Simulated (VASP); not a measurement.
# CaF2 (Fm-3m) in VASP: notebook, part 2 of 2

VASP 6.6.1.

**3. Single point, PBEsol (volume scaled by 1.01)**

INCAR

```
PREC     = Accurate       # precision mode
ENCUT    = 600            # plane-wave cutoff, eV
EDIFF    = 1E-6           # SCF threshold, eV
ISMEAR   = -1             # smearing method
SIGMA    = 0.02           # smearing width, eV
LREAL    = False          # projectors in reciprocal space
LASPH    = True           # aspherical terms in the spheres
NELM     = 120            # most SCF steps
ALGO     = Normal         # electronic algorithm
ISIF     = 2              # what is computed and relaxed
LWAVE    = False          # write WAVECAR
LCHARG   = True           # write CHGCAR
GGA      = PS             # functional
LELF     = True           # ELF
LVHAR    = True         
NBANDS   = 19             # bands
GGA_COMPAT= False
```

KPOINTS

```
Automatic mesh
0
Gamma
  8 8 8
```

POSCAR

```
CaF2
1.0
    0.0000000000      2.7403239869      2.7403239869
    2.7403239869      0.0000000000      2.7403239869
    2.7403239869      2.7403239869      0.0000000000
Ca F
1 2
Direct
    0.0000000000      0.0000000000      0.0000000000
    0.2500000000      0.2500000000      0.2500000000
    0.7500000000      0.7500000000      0.7500000000
```

Potentials or basis: VASP PAW PBE potentials, release 64 (Ca_sv, F).

Run with:

```sh
$ cat potpaw_PBE.64/Ca_sv/POTCAR potpaw_PBE.64/F/POTCAR > POTCAR
$ mpirun -np 1 vasp_std > vasp.out
```

OUTCAR:

```text
PREC = Accurate
   ENCUT = 600
   EDIFF = 1E-6
   ISMEAR = -1
   LREAL = False
   LASPH = True
   NELM = 120
   ISIF = 2
   GGA = PS

 ion  position               nearest neighbor table
   1  0.000  0.000  0.000-   3 2.37   3 2.37   3 2.37   2 2.37   3 2.37   2 2.37   2 2.37   2 2.37

   2  0.250  0.250  0.250-   1 2.37   1 2.37   1 2.37   1 2.37
   3  0.750  0.750  0.750-   1 2.37   1 2.37   1 2.37   1 2.37

  LATTYP: Found a face centered cubic cell.
 ALAT       =     5.4806479738

  Lattice vectors:

 A1 = (   0.0000000000,   2.7403239869,   2.7403239869)
 A2 = (   2.7403239869,   0.0000000000,   2.7403239869)
 A3 = (   2.7403239869,   2.7403239869,   0.0000000000)

Analysis of symmetry for initial positions (statically):
=====================================================================
 Subroutine PRICEL returns:
 Original cell was already a primitive cell.

 Routine SETGRP: Setting up the symmetry group for a
 face centered cubic supercell.

 Subroutine GETGRP returns: Found 48 space group operations
 (whereof 48 operations were pure point group operations)
 out of a pool of 48 trial point group operations.

The static configuration has the point symmetry O_h .

Analysis of symmetry for dynamics (positions and initial velocities):
=====================================================================
 Subroutine PRICEL returns:
 Original cell was already a primitive cell.

 Routine SETGRP: Setting up the symmetry group for a
 face centered cubic supercell.

 Subroutine GETGRP returns: Found 48 space group operations
 (whereof 48 operations were pure point group operations)
 out of a pool of 48 trial point group operations.

The dynamic configuration has the point symmetry O_h .

 Subroutine INISYM returns: Found 48 space group operations
[... 107 lines left out ...]
   POTIM  = 0.5000    time-step for ionic-motion
   TEBEG  =    0.0;   TEEND  =   0.0 temperature during run
   PSTRESS=    0.0 pullay stress
   NELECT =      24.0000    total number of electrons
   NUPDOWN=      -1.0000    fix difference up-down
   EMIN   =  10.00;   EMAX   =-10.00  energy-range for DOS
   EFERMI =   0.00;   METHOD = LEGACY
   ISMEAR =    -1;   SIGMA  =   0.02  broadening in eV -4-tet -1-fermi 0-gaus
   EFERMI_NEDOS =   21; number of points for ismear=-14 and -15
   IALGO  =     38    algorithm
   IMIX   =      4    mixing-type and parameters
     AMIX     =   0.40;   BMIX     =  1.00
     AMIX_MAG =   1.60;   BMIX_MAG =  1.00
  volume/ion in A,a.u.               =      13.72        92.58
  Fermi-wavevector in a.u.,A,eV,Ry     =   1.367729  2.584633 25.452176  1.870682
  Thomas-Fermi vector in A             =   2.493756
   LORBIT       =      0    0 simple, 1 ext, 2 COOP (PROOUT), +10 PAW based schemes
   GGA     = PS    functional components
   LHFCALC =     F    Hartree Fock is set to
   AEXX    =    0.0000 exact exchange contribution
   IVDW    =     0    specifies the selected vdW correction
   LEPSILON=     F    determine dielectric tensor
   LRPA    =     F    only Hartree local field effects (RPA)
 non-spin polarized calculation
  energy-cutoff  :      600.00
  volume of cell :       41.16
 maximum number of plane-waves:      1387
   NGX = 15   NGY = 15   NGZ = 15

 number of electron      23.9999993 magnetization

 Free energy of the ion-electron system (eV)
  ---------------------------------------------------
  ext. energy  EPLUGINS =         0.00000000
  ---------------------------------------------------
  free energy    TOTEN  =       -17.89822740 eV

  energy without entropy =      -17.89822740  energy(sigma->0) =      -17.89822740

 E-fermi :  -0.7056     XC(G=0):  -9.8445

 val. band max:       -1.1391395066   @ k =   0.5000   0.5000   0.0000
 cond. band min:       5.8972280829   @ k =   0.0000   0.0000   0.0000
 fundamental gap:      7.0363675895
 Fermi energy:        -0.7056480697

 k-point     1 :       0.0000    0.0000    0.0000
  band No.  band energies     occupation
      1     -36.9985      2.00000
      2     -20.9365      2.00000
      3     -20.1627      2.00000
      4     -18.0227      2.00000
      5     -18.0227      2.00000
      6     -18.0227      2.00000
[... 505 lines left out ...]
      6     -17.6106      2.00000
[... 11 lines left out ...]
     18      11.1869      0.00000
     19      12.7891      0.00000

 [... further k-points ...]
[... 5 lines left out ...]
  --------------------------------------------------------------------------------------
  -------------------------------------------------------------------------------------
  Total       -0.6333844     -0.6333844     -0.6333844     -0.0000000      0.0000000      0.0000000
  in kB      -24.6571107    -24.6571107    -24.6571107     -0.0000000      0.0000000      0.0000000
  external PRESSURE =     -24.6571107 kB  Pullay stress =       0.0000000 kB

 VOLUME and BASIS-vectors are now :
 -----------------------------------------------------------------------------
  energy-cutoff  :      600.00
  volume of cell :       41.16
      direct lattice vectors                 reciprocal lattice vectors
     0.000000000  2.740323987  2.740323987    -0.182460177  0.182460177  0.182460177
     2.740323987  0.000000000  2.740323987     0.182460177 -0.182460177  0.182460177
     2.740323987  2.740323987  0.000000000     0.182460177  0.182460177 -0.182460177

 POSITION                                       TOTAL-FORCE (eV/Angst)
 -----------------------------------------------------------------------------------
      0.00000      0.00000      0.00000         0.000000     -0.000000     -0.000000
      1.37016      1.37016      1.37016        -0.000000     -0.000000     -0.000000
      4.11049      4.11049      4.11049         0.000000      0.000000      0.000000
 -----------------------------------------------------------------------------------
    total drift:                                0.000000     -0.000000      0.000000

  FREE ENERGIE OF THE ION-ELECTRON SYSTEM (eV)
  ---------------------------------------------------
  free  energy   TOTEN  =       -17.8982274033 eV

  energy  without entropy=      -17.8982274033  energy(sigma->0) =      -17.89822740
```

Wall time 11 s (1 thread of Intel Xeon 6975P-C (Granite Rapids), shared host); peak memory 0.18 GiB.

What came out:

* Free energy: -17.8982 eV
* Pressure: -2.5 GPa
* Band gap on the k mesh: 7.04 eV, indirect (least direct gap 7.29 eV)

Caveat: the PAW data sets were made with another functional, which shifts forces and pressure a little. A k mesh can miss the band edges.
